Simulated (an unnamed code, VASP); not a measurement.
**Li2ZnO2 in VASP and in the unnamed code**

```
Li Zn O
1.0
     2.86409    0.00000    0.00000
     0.00000    2.86409    0.00000
     0.00000    0.00000    7.92838
Li Zn O
2 1 2
Direct
  0.50000 0.50000 0.28231
  0.50000 0.50000 0.71769
  0.00000 0.00000 0.00000
  0.00000 0.00000 0.50000
  0.50000 0.50000 0.50000
```

Alike in both runs: functional PBE; k mesh 14 × 14 × 6; occupations gaussian, width 0.1 eV; no spin polarisation.

The unnamed code relaxed the structure, and its values are those at the end. VASP's run is a single point on that final structure, the one shown.

```csv
,VASP,unnamed code
version,VASP 6.6.1,unnamed code
potentials or method,"VASP PAW PBE potentials, release 64 (Li_sv, Zn, O)","scalar-relativistic, plane waves, PAW"
plane-wave cutoff (eV),520,420
valence electrons in the cell,30,30
```

|  | VASP | unnamed code | unnamed code less VASP |
| --- | --- | --- | --- |
| gap on the k mesh at the Fermi level (eV) | none | none | - |
| rms of the force components (eV/Å) | 0.022 | 0.000 | -0.0223 |

A gap of «none» marks a metal or a gap that the smearing closes. With one functional, cell and mesh, what is left measures potentials, basis and numerics.

Noted on VASP's run: the cutoff is under 1.25 times that of the potentials, so the pressure is a little rough.

Time and hardware:

- unnamed code: 31 s of wall time on 1 thread of an Intel Xeon 6975P-C (Granite Rapids), started by `dft run input.yaml --threads 1 --pin off --max-ram 2560MiB --backend cpu --events-out ev --progress --plain --runs-dir out`.

Each run was timed once on a shared host, so it is rough. The unnamed code's time covers its whole relaxation, of 6 steps. The unnamed code was a development build. These times show the scale of the cost.
